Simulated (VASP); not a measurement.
TaRu: single point with LDA

TaRu:

```xyz
2
Lattice="1.5880 -2.3416 0.0000 1.5880 2.3416 0.0000 0.0000 0.0000 4.1624" Properties=species:S:1:pos:R:3 pbc="T T T"
Ta    1.5880    0.0000    2.0812
Ru    0.0000    0.0000    0.0000
```

This cell differs from its parent crystal: strain -0.0400 x Voigt [1, 0, 0, 0, 0, 0].

```
Program             : VASP 6.6.1
Task                : single point
Functional          : LDA
Potentials or basis : VASP PAW LDA potentials, release 64 (Ta_sv_GW, Ru_sv)
Cutoff              : 560 eV
k mesh              : 18 × 18 × 12
Occupations         : gaussian, width 0.15 eV
Spin                : no spin polarisation
```

```json
{
 "Pressure": "-3.8 GPa",
 "Band gap on the k mesh": "zero (an odd number of electrons rules out a gap without spin polarisation)"
}
```

Stress tensor (GPa, compression positive):
```
-0.72  0.00  0.00
 0.00 -8.47  0.00
 0.00  0.00 -2.28
```

Levels at points of the mesh, in eV from the Fermi level:
```csv
k point,band 10,band 11,band 12,band 13,band 14,band 15,band 16,band 17,band 18,band 19
"(0.00, 0.00, 0.00)",-5.78,-3.64,-2.80,-2.04,-0.38,-0.25,0.66,2.44,3.18,3.79
"(0.50, 0.00, 0.00)",-4.21,-3.27,-2.64,-2.11,-1.62,-0.89,0.23,2.74,3.76,4.56
"(0.50, 0.50, 0.00)",-5.70,-5.50,-4.17,0.47,1.08,1.72,3.00,4.05,5.47,6.73
"(0.00, 0.00, 0.50)",-5.46,-3.07,-2.08,-1.20,-1.08,-1.05,-0.54,-0.22,2.13,2.48
"(0.50, 0.00, 0.50)",-5.56,-3.85,-3.48,-0.07,0.52,1.04,1.59,2.46,4.00,4.06
"(0.50, 0.50, 0.50)",-3.94,-3.88,-3.24,-2.07,-1.26,0.38,1.13,1.56,6.60,6.91
```

It took 2.4 min on 1 thread of Intel(R) Xeon(R) 6975P-C (Granite Rapids), with other jobs on the host, peak memory 0.57 GiB.

Caveat: the cell differs from its parent crystal (strain -0.0400 x Voigt [1, 0, 0, 0, 0, 0]); the stress differs along the axes, from -8 to -1 GPa; spin-orbit coupling is left out, which moves the levels of the heavy elements.
